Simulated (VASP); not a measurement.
**Cu: single point with PBEsol**

Crystal: Cu.

```
Cu
1.0
     0.00000    2.05722    1.22940
     2.05722    0.00000    1.22940
     2.05722    2.05722    0.00000
Cu
1
Direct
  0.00000 0.00000 0.00000
```

- Program: VASP 6.6.1
- Task: single point
- Functional: PBEsol
- Potentials or basis: VASP PAW PBE potentials, release 64 (Cu)
- Cutoff: 520 eV
- k mesh: 24 × 24 × 24
- Occupations: gaussian, width 0.15 eV
- Spin: no spin polarisation

- Pressure: 20.1 GPa
- Band gap on the k mesh: zero (an odd number of electrons rules out a gap without spin polarisation)

Stress tensor (GPa, compression positive):
```
16.85  0.00  0.00
 0.00 16.85  0.00
 0.00  0.00 26.55
```

Levels at points of the mesh, in eV from the Fermi level:
```csv
k point,band 4,band 5,band 6,band 7,band 8,band 9
"(0.00, 0.00, 0.00)",-3.18,-2.97,-2.03,23.86,23.86,28.28
"(0.50, 0.00, 0.00)",-1.76,-1.51,-0.37,5.88,17.26,17.61
"(0.50, 0.50, 0.00)",-1.71,-1.53,6.55,6.55,12.85,13.86
"(0.50, 0.00, 0.50)",-2.42,-1.85,-1.54,3.82,21.89,23.31
```

Wall time 3.7 min on 1 thread of Intel Xeon 8259CL (shared host), peak memory 0.24 GiB.

Caveat: the stress differs along the axes, from 17 to 27 GPa; the PAW data sets were made with another functional, which shifts forces and pressure a little.
